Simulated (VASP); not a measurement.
# Ba4CdBr (P4/mmm) in VASP: single point with PBE

Aim: the single point of Ba4CdBr with PBE.

Everything below comes from runs of VASP 6.6.1. Logs are shortened: lines on timing, memory, paths and dates and some standing lists are left out, and cuts for length are marked.

**1. The cell of the first run**

It takes space group P4/mmm (No. 123, tetragonal). Conventional cell: a = 9.853 Å, b = 9.853 Å, c = 3.937 Å, α = 90.00°, β = 90.00°, γ = 90.00°. Within 4.6 Å of Ba (site symmetry m2m) lie 2 Br at 3.52 Å and 5 Ba at 3.94 to 4.12 Å. Within 5.2 Å of Cd (site symmetry 4/mmm) lie 2 Cd at 3.94 Å. Br (site symmetry 4/mmm) has 8 Ba at 3.52 Å and 2 Br at 3.94 Å within 4.6 Å.

**2. Single point, PBE**

POSCAR

```
Ba4CdBr
1.0
    9.8534201035      0.0000000000      0.0000000000
    0.0000000000      9.8534201035      0.0000000000
    0.0000000000      0.0000000000      3.9374989931
Ba Cd Br
4 1 1
Direct
    0.2956685563      0.0000000000      0.0000000000
    0.7043314437      0.0000000000      0.0000000000
    0.0000000000      0.2956685563      0.0000000000
    0.0000000000      0.7043314437      0.0000000000
    0.5000000000      0.5000000000      0.5000000000
    0.0000000000      0.0000000000      0.5000000000
```

INCAR.step1

```
ALGO = Normal
EDIFF = 1E-6
ENCUT = 400
GGA = PE
GGA_COMPAT = False
ISIF = 2
ISMEAR = 0
LASPH = True
LCHARG = True
LORBIT = 11
LREAL = False
LWAVE = False
NBANDS = 38
NEDOS = 2001
NELM = 120
PREC = Accurate
SIGMA = 0.1
```

KPOINTS.step1

```
k-points
0
Gamma
  4 4 10
```

INCAR.step2

```
ALGO = Normal
EDIFF = 1E-6
ENCUT = 400
GGA = PE
GGA_COMPAT = False
ICHARG = 11
ISIF = 2
ISMEAR = -5
LASPH = True
LCHARG = False
LORBIT = 11
LREAL = False
LWAVE = False
NEDOS = 1001
NELM = 120
PREC = Accurate
SIGMA = 0.1
```

KPOINTS.step2

```
k-points
0
Gamma
  6 6 15
```

Potentials or basis: VASP PAW PBE potentials, release 64 (Ba_sv, Cd, Br).

Started as:

```console
> cat potpaw_PBE.64/Ba_sv/POTCAR potpaw_PBE.64/Cd/POTCAR potpaw_PBE.64/Br/POTCAR > POTCAR
> cp INCAR.step1 INCAR
> cp KPOINTS.step1 KPOINTS
> mpirun -np 1 vasp_std > vasp.out
> cp INCAR.step2 INCAR
> cp KPOINTS.step2 KPOINTS
> mpirun -np 1 vasp_std > vasp.out
```

OUTCAR:

```text
EDIFF = 1E-6
   ENCUT = 400
   GGA = PE
   ICHARG = 11
   ISIF = 2
   ISMEAR = -5
   LASPH = True
   LORBIT = 11
   LREAL = False
   NELM = 120
   PREC = Accurate

 ion  position               nearest neighbor table
   1  0.296  0.000  0.000-   6 3.52   6 3.52   2 4.03   3 4.12   4 4.12
   2  0.704  0.000  0.000-   6 3.52   6 3.52   1 4.03   3 4.12   4 4.12
   3  0.000  0.296  0.000-   6 3.52   6 3.52   4 4.03   2 4.12   1 4.12
   4  0.000  0.704  0.000-   6 3.52   6 3.52   3 4.03   2 4.12   1 4.12
   5  0.500  0.500  0.500-
   6  0.000  0.000  0.500-   1 3.52   2 3.52   3 3.52   4 3.52   1 3.52   2 3.52   3 3.52   4 3.52

  LATTYP: Found a simple tetragonal cell.
 ALAT       =     9.8534201035
 C/A-ratio  =     0.3996073396

  Lattice vectors:

 A1 = (   9.8534201035,   0.0000000000,   0.0000000000)
 A2 = (   0.0000000000,   9.8534201035,   0.0000000000)
 A3 = (   0.0000000000,   0.0000000000,   3.9374989931)

Analysis of symmetry for initial positions (statically):
=====================================================================
 Subroutine PRICEL returns:
 Original cell was already a primitive cell.

 Routine SETGRP: Setting up the symmetry group for a
 simple tetragonal supercell.

 Subroutine GETGRP returns: Found 16 space group operations
 (whereof 16 operations were pure point group operations)
 out of a pool of 16 trial point group operations.

The static configuration has the point symmetry D_4h.

Analysis of symmetry for dynamics (positions and initial velocities):
=====================================================================
 Subroutine PRICEL returns:
 Original cell was already a primitive cell.

 Routine SETGRP: Setting up the symmetry group for a
 simple tetragonal supercell.

 Subroutine GETGRP returns: Found 16 space group operations
 (whereof 16 operations were pure point group operations)
 out of a pool of 16 trial point group operations.

The dynamic configuration has the point symmetry D_4h.

 Subroutine INISYM returns: Found 16 space group operations
 (whereof 16 operations are pure point group operations),
 and found     1 'primitive' translations

----------------------------------------------------------------------------------------

                                     Primitive cell

  volume of cell :     382.2913

  direct lattice vectors                    reciprocal lattice vectors
     9.853420103  0.000000000  0.000000000     0.101487604  0.000000000  0.000000000
     0.000000000  9.853420103  0.000000000     0.000000000  0.101487604  0.000000000
     0.000000000  0.000000000  3.937498993     0.000000000  0.000000000  0.253968319

  length of vectors
     9.853420103  9.853420103  3.937498993     0.101487604  0.101487604  0.253968319

  position of ions in fractional coordinates (direct lattice)
     0.295668556  0.000000000  0.000000000
     0.704331444  0.000000000  0.000000000
     0.000000000  0.295668556  0.000000000
     0.000000000  0.704331444  0.000000000
     0.500000000  0.500000000  0.500000000
     0.000000000  0.000000000  0.500000000

  ion indices of the primitive-cell ions
   primitive index   ion index
                 1           1
                 2           2
                 3           3
                 4           4
                 5           5
                 6           6

----------------------------------------------------------------------------------------

 KPOINTS: k-points

Automatic generation of k-mesh.
 Grid dimensions read from file:
 generate k-points for:    6    6   15

 Generating k-lattice:

  Cartesian coordinates                     Fractional coordinates (reciprocal lattice)
     0.016914601  0.000000000  0.000000000     0.166666667  0.000000000  0.000000000
     0.000000000  0.016914601  0.000000000     0.000000000  0.166666667  0.000000000
     0.000000000  0.000000000  0.016931221     0.000000000  0.000000000  0.066666667

  Length of vectors
     0.016914601  0.016914601  0.016931221

  Shift w.r.t. Gamma in fractional coordinates (k-lattice)
     0.000000000  0.000000000  0.000000000

 TETIRR: Found    813 inequivalent tetrahedra from     3240

 Subroutine IBZKPT returns following result:
 ===========================================

 Found     80 irreducible k-points:

 Following reciprocal coordinates:
            Coordinates               Weight
  0.000000  0.000000  0.000000      1.000000
  0.166667  0.000000  0.000000      4.000000
  0.333333  0.000000  0.000000      4.000000
  0.500000  0.000000  0.000000      2.000000
  0.166667  0.166667  0.000000      4.000000
  0.333333  0.166667  0.000000      8.000000
[... 16 lines left out ...]
  0.333333  0.000000  0.133333      8.000000
  0.500000  0.000000  0.133333      4.000000
 [... further k-points ...]
   k-points           NKPTS =     80   k-points in BZ     NKDIM =     80   number of bands    NBANDS=     35
   number of dos      NEDOS =   1001   number of ions     NIONS =      6
   total plane-waves  NPLWV = 114688
   dimension x,y,z NGX =    64 NGY =   64 NGZ =   28
   dimension x,y,z NGXF=   128 NGYF=  128 NGZF=   56
   ions per type =               4   1   1
   NGX,Y,Z   is equivalent  to a cutoff of  10.80, 10.80, 11.82 a.u.
   NGXF,Y,Z  is equivalent  to a cutoff of  21.60, 21.60, 23.64 a.u.
 SYSTEM =  unknown system
   PREC   = accura    normal or accurate (medium, high low for compatibility)
   ISTART =      0    job   : 0-new  1-cont  2-samecut
   ICHARG =     11    charge: 1-file 2-atom 10-const
   ISPIN  =      1    spin polarized calculation?
   LNONCOLLINEAR =      F non collinear calculations
   LSORBIT =      F    spin-orbit coupling
   LASPH  =      T    aspherical Exc in radial PAW
   ENCUT  =  400.0 eV  29.40 Ry    5.42 a.u.  16.07 16.07  6.42*2*pi/ulx,y,z
   NELM   =    120;   NELMIN=  2; NELMDL=  0     # of ELM steps
   EDIFF  = 0.1E-05   stopping-criterion for ELM
   LREAL  =      F    real-space projection
   EDIFFG = 0.1E-04   stopping-criterion for IOM
   NSW    =      0    number of steps for IOM
   IBRION =     -1    ionic relax: 0-MD 1-quasi-New 2-CG
   NFREE  =      0    steps in history (QN), initial steepest desc. (CG)
   ISIF   =      2    stress and relaxation
   ISYM   =      2    0-nonsym 1-usesym 2-fastsym
   POTIM  = 0.5000    time-step for ionic-motion
   TEBEG  =    0.0;   TEEND  =   0.0 temperature during run
   PSTRESS=    0.0 pullay stress
   NELECT =      59.0000    total number of electrons
   NUPDOWN=      -1.0000    fix difference up-down
   EMIN   =  10.00;   EMAX   =-10.00  energy-range for DOS
   EFERMI =   0.00;   METHOD = LEGACY
   ISMEAR =    -5;   SIGMA  =   0.10  broadening in eV -4-tet -1-fermi 0-gaus
   EFERMI_NEDOS =   21; number of points for ismear=-14 and -15
   IALGO  =     38    algorithm
   IMIX   =      4    mixing-type and parameters
     AMIX     =   0.40;   BMIX     =  1.00
     AMIX_MAG =   1.60;   BMIX_MAG =  1.00
  volume/ion in A,a.u.               =      63.72       429.97
  Fermi-wavevector in a.u.,A,eV,Ry     =   0.878134  1.659432 10.491710  0.771119
  Thomas-Fermi vector in A             =   1.998178
   LORBIT       =     11    0 simple, 1 ext, 2 COOP (PROOUT), +10 PAW based schemes
   GGA     = PE    functional components
   LHFCALC =     F    Hartree Fock is set to
   AEXX    =    0.0000 exact exchange contribution
   IVDW    =     0    specifies the selected vdW correction
   LEPSILON=     F    determine dielectric tensor
   LRPA    =     F    only Hartree local field effects (RPA)
 non-spin polarized calculation
 Fermi weights with tetrahedron method with Bloechl corrections
  energy-cutoff  :      400.00
  volume of cell :      382.29
 maximum number of plane-waves:      6996

 number of electron      58.9999987 magnetization

 Free energy of the ion-electron system (eV)
  ---------------------------------------------------
  ext. energy  EPLUGINS =         0.00000000
  ---------------------------------------------------
  free energy    TOTEN  =        -9.61843463 eV

  energy without entropy =       -9.61843463  energy(sigma->0) =       -9.61843463

 E-fermi :   1.0997     XC(G=0):  -6.8135

 val. band max:        1.1129001886   @ k =   0.5000   0.5000   0.4667
 cond. band min:       1.0783814580   @ k =   0.0000   0.0000   0.2000
 fundamental gap:     -0.0345187306
 Fermi energy:         1.0996852388

 k-point     1 :       0.0000    0.0000    0.0000
  band No.  band energies     occupation
      1     -28.3244      2.00000
      2     -28.2852      2.00000
      3     -28.2813      2.00000
      4     -28.2813      2.00000
      5     -16.3097      2.00000
      6     -13.6429      2.00000
[... 27 lines left out ...]
     34       1.3937      0.00000
     35       1.5257      0.00000

 k-point     2 :       0.1667    0.0000    0.0000
  band No.  band energies     occupation
      1     -28.3230      2.00000
      2     -28.2916      2.00000
      3     -28.2813      2.00000
      4     -28.2763      2.00000
      5     -16.3085      2.00000
      6     -13.6755      2.00000
[... 27 lines left out ...]
     34       1.3843      0.00000
     35       1.5029      0.00000
[... 796 lines left out ...]
     34       1.5681      0.00000
     35       1.6876      0.00000

 k-point    24 :       0.5000    0.0000    0.1333
  band No.  band energies     occupation
      1     -28.3060      2.00000
      2     -28.2943      2.00000
      3     -28.2715      2.00000
      4     -28.2608      2.00000
      5     -16.2719      2.00000
      6     -13.7396      2.00000
[... 27 lines left out ...]
     34       1.4798      0.00000
     35       1.7928      0.00000

 [... further k-points ...]

------------------------ aborting loop because EDIFF is reached ----------------------------------------

  FORCE on cell =-STRESS in cart. coord.  units (eV):
  Direction    XX          YY          ZZ          XY          YZ          ZX
  --------------------------------------------------------------------------------------
  -------------------------------------------------------------------------------------
  Total        0.0566492      0.0566492      0.0116698      0.0000000      0.0000000     -0.0000000
  in kB        0.2374159      0.2374159      0.0489079      0.0000000      0.0000000     -0.0000000
  external PRESSURE =       0.1745799 kB  Pullay stress =       0.0000000 kB

 VOLUME and BASIS-vectors are now :
 -----------------------------------------------------------------------------
  energy-cutoff  :      400.00
  volume of cell :      382.29
      direct lattice vectors                 reciprocal lattice vectors
     9.853420103  0.000000000  0.000000000     0.101487604  0.000000000  0.000000000
     0.000000000  9.853420103  0.000000000     0.000000000  0.101487604  0.000000000
     0.000000000  0.000000000  3.937498993     0.000000000  0.000000000  0.253968319

 POSITION                                       TOTAL-FORCE (eV/Angst)
 -----------------------------------------------------------------------------------
      2.91335      0.00000      0.00000         0.044677      0.000000     -0.000000
      6.94007      0.00000      0.00000        -0.044677      0.000000      0.000000
      0.00000      2.91335      0.00000         0.000000      0.044677      0.000000
      0.00000      6.94007      0.00000         0.000000     -0.044677      0.000000
      4.92671      4.92671      1.96875         0.000000      0.000000      0.000000
      0.00000      0.00000      1.96875         0.000000      0.000000      0.000000
 -----------------------------------------------------------------------------------
    total drift:                                0.000000     -0.000000     -0.000000

  FREE ENERGIE OF THE ION-ELECTRON SYSTEM (eV)
  ---------------------------------------------------
  free  energy   TOTEN  =        -9.6184346340 eV

  energy  without entropy=       -9.6184346340  energy(sigma->0) =       -9.61843463

 total charge

# of ion       s       p       d       tot
------------------------------------------
    1        2.057   5.548   0.322   7.927
    2        2.057   5.548   0.322   7.927
    3        2.057   5.548   0.322   7.927
    4        2.057   5.548   0.322   7.927
    5        0.708   0.032   9.514  10.254
    6        1.613   3.221   0.027   4.861
--------------------------------------------------
tot         10.547  25.443  10.831  46.821
```

Run time: 12 min. Hardware: 1 thread of Intel Xeon 8259CL, shared host; peak memory 0.81 GiB.

What came out:

| Property | Result |
| --- | --- |
| Valence electrons inside the program's atomic spheres | Ba 7.93; Cd 10.25; Br 4.86 |

Caveat: spin-orbit coupling is left out, which moves the levels of the heavy elements.
